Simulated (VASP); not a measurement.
Set up this calculation in VASP 6.6.1, as the native input.

- Task: single point
- Functional: PBE
- Dispersion: D3(BJ)
- Potentials or basis: VASP PAW PBE potentials, release 64 (Mo_sv, F)
- Cutoff: 520 eV
- k mesh: 3 × 3 × 3
- Occupations: fermi-dirac, width 0.1 eV
- Spin: no spin polarisation
- Dipole correction: no
- Further INCAR settings: LREAL = Auto; ALGO = Normal; EDIFF = 1e-06; NBANDS = 130

The structure of Mo16F (a cell with a defect) lies in POSCAR:

```
Mo16F
1.0
    6.3000000000      0.0000000000      0.0000000000
    0.0000000000      6.3000000000      0.0000000000
    0.0000000000      0.0000000000      6.3000000000
Mo F
16 1
Direct
    0.0038428571      0.0029323810     -0.0035365079
    0.4951388889      0.0029328571     -0.0035369841
    0.0005634921      0.4986596825      0.0010746032
    0.0003652381     -0.0025852381      0.5032080952
    0.2494890476      0.2483017460      0.2492746032
    0.4984203175      0.4986606349      0.0010715873
    0.4986146032     -0.0025901587      0.5032079365
    0.7494887302      0.2395730159      0.2413649206
    0.0337555556      0.4902001587      0.5237476190
    0.2494901587      0.7531855556      0.2461304762
    0.2494936508      0.2421334921      0.7577903175
    0.4652393651      0.4901884127      0.5237244444
    0.7494900000      0.7918165079      0.2151866667
    0.7494901587      0.2468541270      0.7537512698
    0.2494947619      0.7515380952      0.7531939683
    0.7494900000      0.7518646032      0.7534449206
    0.7495033333      0.5335844444      0.3974763492
```

These files were run (other wordings do the same):

INCAR

```
SYSTEM = Mo16F
PREC     = Accurate       ! precision mode
ENCUT    = 520            ! plane-wave cutoff, eV
EDIFF    = 1E-6           ! SCF threshold, eV
ISMEAR   = -1             ! smearing method
SIGMA    = 0.1            ! smearing width, eV
LREAL    = Auto         
LASPH    = .True.         ! aspherical terms in the spheres
NELM     = 60             ! most SCF steps
ALGO     = Normal         ! electronic algorithm
ISIF     = 2              ! what is computed and relaxed
LWAVE    = .False.        ! write WAVECAR
LCHARG   = .True.         ! write CHGCAR
GGA      = PE             ! functional
IVDW     = 12             ! dispersion correction
LELF     = .True.         ! ELF
LVHAR    = .True.       
NBANDS   = 130            ! bands
```

KPOINTS

```
regular mesh
0
Gamma
  3 3 3
  0 0 0
```

Potentials or basis: VASP PAW PBE potentials, release 64 (Mo_sv, F).

Launch:

```bash
$ cat potpaw_PBE.64/Mo_sv/POTCAR potpaw_PBE.64/F/POTCAR > POTCAR
$ mpirun -np 1 vasp_std > vasp.out
```

It gave:

* Pressure: 8.3 GPa
* Largest force: 0.789 eV/Å
* Band gap on the k mesh: zero (an odd number of electrons rules out a gap without spin polarisation)
* Dispersion energy per atom: -0.689 eV

It took 24 min on 1 thread of AMD EPYC 7R13 Processor (Zen 3) (shared host), peak memory 0.46 GiB.
